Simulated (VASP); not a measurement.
Wanted: the native input for a VASP 6.6.1 run.

```yaml
Task: single point
Functional: PBE
Potentials_or_basis: VASP PAW PBE potentials, release 64 (Al, In_d, N)
Cutoff: 600 eV
k_mesh: 3 × 3 × 3
Occupations: gaussian, width 0.15 eV
Spin: no spin polarisation
Dipole_correction: no
Further_INCAR_settings: ALGO = Normal; EDIFF = 1e-06; NBANDS = 26
```

The structure of Al2InN3 lies in POSCAR:

```
Al2InN3
1.0
    3.7785011934      0.0000000000      0.0000000000
    0.0000000000      3.7785011934      0.0000000000
    0.0000000000      0.0000000000      5.6989299885
Al In N
2 1 3
Direct
    0.0000000000      0.5000000000      1.0000422031
    0.5000000000      0.0000000000     -0.0000422031
    0.5000000000      0.5000000000      0.5000000000
    0.0000000000      0.0000000000      0.1496350638
    0.0000000000      0.0000000000      0.8503649362
    0.5000000000      0.5000000000      0.0000000000
```

The cell was generated, and may not be a known phase.

These files were run (other wordings do the same):

INCAR

```
SYSTEM = Al2InN3
PREC = Accurate ; ENCUT = 600
EDIFF = 1E-6 ; ISMEAR = 0
SIGMA = 0.15 ; LREAL = .False.
LASPH = .True. ; NELM = 120
ALGO = Normal ; ISIF = 2
LWAVE = .False. ; LCHARG = .True.
GGA = PE ; LELF = .True.
LVHAR = .True. ; NBANDS = 26
GGA_COMPAT = .False.
```

KPOINTS

```
Automatic mesh
0
Gamma
  3 3 3
  0 0 0
```

Potentials or basis: VASP PAW PBE potentials, release 64 (Al, In_d, N).

Launch:

```sh
$ cat potpaw_PBE.64/Al/POTCAR potpaw_PBE.64/In_d/POTCAR potpaw_PBE.64/N/POTCAR > POTCAR
$ mpirun -np 1 vasp_std > vasp.out
```

Results of the run:

| Property | Result |
| --- | --- |
| Pressure | -0.1 GPa |
| Largest force | 0.004 eV/Å |
| Band gap on the k mesh | 1.15 eV (least direct gap 1.19 eV) |

Caveat: the k points lie up to 0.55 Å⁻¹ apart; spin-orbit coupling is left out, which moves the levels of the heavy elements.

Wall time 24 s on 1 thread of Intel(R) Xeon(R) Processor (Emerald Rapids), with other jobs on the host, peak memory 0.2 GiB.
